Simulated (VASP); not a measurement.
The system is LiMg.

```
CELL_PARAMETERS angstrom
3.11000 0.00000 0.00000
0.00000 3.11000 0.00000
0.00000 0.00000 4.19850
ATOMIC_POSITIONS crystal
Li 0.00000 0.00000 0.00000
Mg 0.50000 0.50000 0.50000
```

```yaml
Program: VASP 6.6.1
Task: relaxation of cell and atoms
Functional: r2SCAN
Potentials_or_basis: VASP PAW PBE potentials, release 64 (Li_sv, Mg)
Cutoff: 600 eV
k_mesh: 13 × 13 × 10
Occupations: fermi-dirac, width 0.05 eV
Spin: no spin polarisation
```

At the start: pressure 0.2 GPa; volume 20.30 Å³/atom.

Q: Where does the relaxation end?

A: Over 19 steps the energy falls by 25.3 meV/atom and the volume is 19.80 Å³/atom (-2.5 %); space group P4/mmm (No. 123, to 0.1 Å) before, Pm-3m (No. 221, to 0.1 Å).

The path:
```tsv
step	energy change (eV)	largest force (eV/Å)	pressure (GPa)	volume (Å³)
1	0.0000	0.0000	0.21	40.61
2	-0.0022	0.0000	0.09	40.77
3	-0.0069	0.0000	-0.27	41.23
4	-0.0138	0.0000	-0.88	42.12
5	-0.0162	0.0000	-1.95	43.70
6	-0.0178	0.0000	-1.38	42.84
7	-0.0192	0.0000	-1.39	42.79
8	-0.0231	0.0000	-1.34	42.65
9	-0.0302	0.0000	-1.26	42.35
10	-0.0430	0.0000	-1.07	41.61
11	0.0075	0.0000	0.37	39.59
12	-0.0466	0.0000	-1.01	41.32
13	-0.0468	0.0000	-0.93	41.14
14	-0.0470	0.0000	-0.98	41.23
15	-0.0494	0.0000	-0.68	40.65
16	-0.0501	0.0000	-0.14	39.85
17	-0.0502	0.0000	-0.20	39.93
18	-0.0505	0.0000	-0.13	39.83
19	-0.0506	0.0000	0.09	39.59
```

Final structure:
```xyz
2
Lattice="3.4165 0.0000 0.0000 0.0000 3.4165 0.0000 0.0000 0.0000 3.3920" Properties=species:S:1:pos:R:3 pbc="T T T"
Li    0.0000    0.0000    0.0000
Mg    1.7083    1.7083    1.6960
```

Caveat: the cutoff is under 1.25 times the usual one of these potentials, so pressure, stress and relaxed cells hold a basis-set (Pulay) error; a cell axis changed by over 15 % at a fixed basis, so the end point is rough; the PAW data sets were made with another functional, which shifts forces and pressure a little.

The r2SCAN cell relaxation behind this (2 atoms in its input) took 22 min of wall time on one MPI rank of Intel Xeon 6975P-C (Granite Rapids). Launch command: `mpirun -np 1 vasp_std > vasp.out`. The host was shared with other jobs.
